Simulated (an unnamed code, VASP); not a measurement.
Ta12F in VASP and in the unnamed code

File INCAR:

```
PREC = Accurate
ENCUT = 520
EDIFF = 1E-6
ISMEAR = 0
SIGMA = 0.1
LREAL = False
LASPH = True
NELM = 200
ALGO = Normal
ISIF = 2
LWAVE = False
LCHARG = False
ISPIN = 2
MAGMOM = 0 0 0 0 0 0 0 0 0 0 0 0 1
LORBIT = 11
LMAXMIX = 4
LDIPOL = True
IDIPOL = 3
DIPOL = 0.5 0.5 0.307
GGA = CA
NBANDS = 86
GGA_COMPAT = False
NELMDL = -8
KPAR = 4
```

KPOINTS

```
Automatic mesh
0
Gamma
  5 5 1
```

Contents of POSCAR:

```
Ta12F
1.0
    5.6341016702      0.0000000000      0.0000000000
   -1.8780338901      5.3118819959      0.0000000000
    0.0000000000      0.0000000000     21.4444204585
Ta F
12 1
Direct
    0.2500000000      0.2500000000      0.1865287060
    0.2500000000      0.7500000000      0.1865287060
    0.7500000000      0.2500000000      0.1865287060
    0.7500000000      0.7500000000      0.1865287060
    0.0000000000      0.0000000000      0.2901575821
    0.0000000000      0.5000000000      0.2901575821
    0.5000000000      0.0000000000      0.2901575821
    0.5000000000      0.5000000000      0.2901575821
    0.2500000000      0.2500000000      0.3937817054
    0.2500000000      0.7500000000      0.3937817054
    0.7500000000      0.2500000000      0.3937817054
    0.7500000000      0.7500000000      0.3937817054
    0.3333333333      0.3333333333      0.5070978943
```

Input for the unnamed code:

```yaml
crystal:
  lattice:
    - [5.6341016702, 0.0, 0.0]
    - [-1.8780338901, 5.3118819959, 0.0]
    - [0.0, 0.0, 21.4444204585]
  atoms:
    - { symbol: Ta, position: [0.25, 0.25, 0.186528706] }
    - { symbol: Ta, position: [0.25, 0.75, 0.186528706] }
    - { symbol: Ta, position: [0.75, 0.25, 0.186528706] }
    - { symbol: Ta, position: [0.75, 0.75, 0.186528706] }
    - { symbol: Ta, position: [0.0, 0.0, 0.2901575821] }
    - { symbol: Ta, position: [0.0, 0.5, 0.2901575821] }
    - { symbol: Ta, position: [0.5, 0.0, 0.2901575821] }
    - { symbol: Ta, position: [0.5, 0.5, 0.2901575821] }
    - { symbol: Ta, position: [0.25, 0.25, 0.3937817054] }
    - { symbol: Ta, position: [0.25, 0.75, 0.3937817054] }
    - { symbol: Ta, position: [0.75, 0.25, 0.3937817054] }
    - { symbol: Ta, position: [0.75, 0.75, 0.3937817054] }
    - { symbol: F, position: [0.3333333333, 0.3333333333, 0.5070978943], spin: 1.0 }
basis:
  ecutwfc: 420
kpoints:
  mp_grid: { grid: [5, 5, 1] }
hamiltonian:
  xc: lda
  pseudopotentials: { kind: paw, paw: { folder: soft_1 } }
scf:
  occupations: { method: gaussian, width: 0.1 }
output:
  forces: true
  eigenvalues: true
  populations: true
  write_density: true
  write_potential: true
  elf: true
  volumetric_format: npy
magnetization:
  spin_polarized: true
efield:
  axis: 3
  dipole_correction: true
  ramp_width: 0.04
```

Alike in both runs: task single point; functional LDA; k mesh 5 × 5 × 1; occupations gaussian, width 0.1 eV; collinear spin.

```csv
,VASP,unnamed code
version,VASP 6.6.1,unnamed code
potentials or method,"VASP PAW LDA potentials, release 64 (Ta_pv, F)","scalar-relativistic, plane waves, PAW"
plane-wave cutoff (eV),520,420
valence electrons in the cell,139,163
```

|  | VASP | unnamed code | unnamed code less VASP |
| --- | --- | --- | --- |
| gap on the k mesh at the Fermi level (eV) | none | none | - |
| rms of the force components (eV/Å) | 0.769 | 0.769 | +0.0006 |
| net moment per atom (μB) | 0.00 | 0.00 | 0.000 |

The unnamed code warns that its potentials were made for another functional, while VASP's fit it. LDA's correlation is that of Perdew and Zunger in VASP and of Perdew and Wang (1992) in the unnamed code. Atom by atom the forces differ by 0.020 eV/Å (rms over components). A gap of «none» marks a metal or a gap that the smearing closes. VASP's potentials hold 139 valence electrons a cell and the unnamed code's 163, so a difference there can come from the potentials and not from the codes. The unnamed code's warnings: seeded moment not kept, xc potential rough in thin density.

Neither program's run includes spin-orbit coupling.

Run times:

|  | VASP | unnamed code |
| --- | --- | --- |
| wall time | not given | 112 s |
| run on | 4 cores (one MPI rank each) | 2 threads |
| processor | Intel Xeon 6975P-C (Granite Rapids) | Intel Xeon Platinum 8259CL (Skylake/Cascade Lake) |
| launch command | `mpirun -np 4 vasp_std > vasp.out` | `dft run input.yaml --threads 2 --pin off --max-ram 6144MiB --backend cpu --events-out ev --progress --plain --runs-dir out` |

Each run was timed once on a host shared with other jobs, which can slow it. A run may also have computed things that aren't shown. The unnamed code was a development build.
